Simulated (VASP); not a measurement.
Here is a VASP 6.6.1 calculation.

Contents of INCAR:

```
SYSTEM = TiO2
ALGO = Normal ; EDIFF = 1E-6
ENCUT = 600 ; GGA_COMPAT = .FALSE.
ISIF = 2 ; ISMEAR = 0
LASPH = .TRUE. ; LCHARG = .FALSE.
LREAL = .FALSE. ; LWAVE = .FALSE.
NBANDS = 33 ; NELM = 120
PREC = Accurate ; SIGMA = 0.05
```

File KPOINTS:

```
k-points
0
G
  8 8 6
  0 0 0
```

Contents of POSCAR:

```
TiO2
1.0
    2.5249914869     -2.6439844221     -0.0194580017
    2.5249914869      2.6439844221     -0.0194580017
   -2.4902777802      0.0000000000      4.7475905479
Ti O
2 4
Direct
    0.1250838811      0.8749161189      0.2500000000
    0.8749161189      0.1250838811      0.7500000000
    0.3329229847      0.0831208130      0.6659429413
    0.6670770153      0.9168791870      0.3340570587
    0.9168791870      0.6670770153      0.8340570587
    0.0831208130      0.3329229847      0.1659429413
```

Potentials or basis: VASP PAW LDA potentials, release 64 (Ti_sv, O).

Launch:

```console
$ cat potpaw_LDA.64/Ti_sv/POTCAR potpaw_LDA.64/O/POTCAR > POTCAR
$ mpirun -np 1 vasp_std > vasp.out
```

Q: Predict the largest force.

A: 0.079 eV/Å.

Q: Predict the band gap on the k mesh.

A: 2.17 eV (least direct gap 2.49 eV).

Q: What does it give for the pressure?

A: 13.1 GPa.

Forces in eV/Å, atoms in the order of the input:
```
Ti   0.000  0.006  0.000
Ti   0.000 -0.006  0.000
O    0.000 -0.003 -0.079
O    0.000  0.003  0.079
O    0.000 -0.003  0.079
O    0.000  0.003 -0.079
```

Caveat: the cell differs from its parent crystal (strain -0.0450 x Voigt [1, 0, 0, 0, 0, 0]); the stress differs along the axes, from 8 to 18 GPa. A k mesh can miss the band edges.

The LDA single point behind this (6 atoms in its input) needed 4.3 min of wall time on one MPI rank of virtual AMD Turin. The host was shared with other jobs.
